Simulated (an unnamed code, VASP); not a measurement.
**CsCl in VASP and in the unnamed code**

File INCAR:

```
SYSTEM = CsCl
PREC = Accurate
ENCUT = 500
EDIFF = 1E-6
ISMEAR = 0
SIGMA = 0.05
LREAL = .FALSE.
LASPH = .TRUE.
NELM = 120
ALGO = Normal
ISIF = 2
LWAVE = .FALSE.
LCHARG = .FALSE.
GGA = PS
NBANDS = 15
GGA_COMPAT = .FALSE.
```

Contents of KPOINTS:

```
regular mesh
0
G
  6 6 6
  0 0 0
```

POSCAR

```
CsCl
1.0
    0.0000000000      3.3696000000      3.6504000000
    3.3696000000      0.0000000000      3.6504000000
    3.3696000000      3.3696000000      0.0000000000
Cs Cl
1 1
Direct
    0.0000000000      0.0000000000      0.0000000000
    0.5000000000      0.5000000000      0.5000000000
```

Input for the unnamed code:

```yaml
crystal:
  lattice:
    - [0.0, 3.3696, 3.6504]
    - [3.3696, 0.0, 3.6504]
    - [3.3696, 3.3696, 0.0]
  atoms:
    - { symbol: Cs, position: [0.0, 0.0, 0.0] }
    - { symbol: Cl, position: [0.5, 0.5, 0.5] }
basis:
  ecutwfc: 420
kpoints:
  mp_grid: { grid: [6, 6, 6] }
hamiltonian:
  xc: pbesol
scf:
  occupations: { method: gaussian, width: 0.05 }
output:
  forces: true
  stress: true
  eigenvalues: true
```

Change from the starting cell: strain -0.040 along x and y, +0.040 along z, atoms carried along.

Alike in both runs: task single point; functional PBEsol; k mesh 6 × 6 × 6; occupations gaussian, width 0.05 eV; no spin polarisation.

|  | VASP | unnamed code |
| --- | --- | --- |
| version | VASP 6.6.1 | unnamed code |
| potentials or method | VASP PAW PBE potentials, release 64 (Cs_sv, Cl), cutoff 500 eV | scalar-relativistic, plane waves, PAW |
| valence electrons in the cell | 16 | 16 |

|  | VASP | unnamed code | unnamed code less VASP |
| --- | --- | --- | --- |
| gap on the k mesh at the Fermi level (eV) | 4.74 | 4.75 | +0.010 |
| least direct gap on the mesh (eV) | 4.81 | 4.83 | +0.016 |
| pressure (GPa) | 0.2 | 0.1 | -0.02 |
| traceless stress, the component that is largest in VASP (GPa) | -1.28 | -1.24 | +0.039 |

VASP's potentials were made for PBE, not for PBEsol.

Spin-orbit coupling is off throughout.
